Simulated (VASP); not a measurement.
Wanted: the native input for a VASP 6.6.1 run.

```yaml
Task: relaxation of volume and atoms at fixed shape
Functional: PBE
Potentials_or_basis: VASP PAW PBE potentials, release 64 (Bi_d)
Cutoff: 500 eV
k_mesh: 7 × 7 × 7
Occupations: methfessel-paxton, width 0.0342 eV
Spin: no spin polarisation
Dipole_correction: no
Further_INCAR_settings: ALGO = Normal; EDIFF = 1e-07; IBRION = 2; EDIFFG = -0.01; NSW = 80; ISIF = 8
```

The structure of Bi lies in POSCAR:

```
Bi
1.0
    2.2675000000      1.3091420000      3.9380000000
   -2.2675000000      1.3091420000      3.9380000000
    0.0000000000     -2.6182830000      3.9380000000
Bi
2
Direct
    0.2340000000      0.2340000000      0.2340000000
    0.7660000000      0.7660000000      0.7660000000
```

One way to write it, as run:

INCAR

```
  PREC = Accurate
  ENCUT = 500
  EDIFF = 1E-7
  ISMEAR = 1
  SIGMA = 0.0342
  LREAL = False
  LASPH = True
  NELM = 120
  ALGO = Normal
  ISIF = 8
  LWAVE = False
  LCHARG = False
  GGA = PE
  IBRION = 2
  NSW = 80
  EDIFFG = -0.01
  GGA_COMPAT = False
  NELMIN = 4
```

KPOINTS

```
regular mesh
0
Gamma
  7 7 7
```

Potentials or basis: VASP PAW PBE potentials, release 64 (Bi_d).

Run with:

```bash
$ cat potpaw_PBE.64/Bi_d/POTCAR > POTCAR
$ mpirun -np 1 vasp_std > vasp.out
```

Results of the run:

| Property | Result |
| --- | --- |
| Relaxed volume | 36.53 Å³/atom |
| Relaxed cell | a = 4.794 Å, b = 4.794 Å, c = 4.794 Å, α = 57.30°, β = 57.30°, γ = 57.30° |
| Space group after relaxing (to 0.1 Å) | R-3m (No. 166) |
| Energy gained by relaxing | 9.4 meV/atom |
| Ionic steps | 7 |
| Pressure after relaxing | 0.0 GPa |
| Largest force after relaxing | 0.005 eV/Å |

It took 3.3 min on 1 thread of Intel Xeon 8481C, on a shared host, peak memory 0.23 GiB.
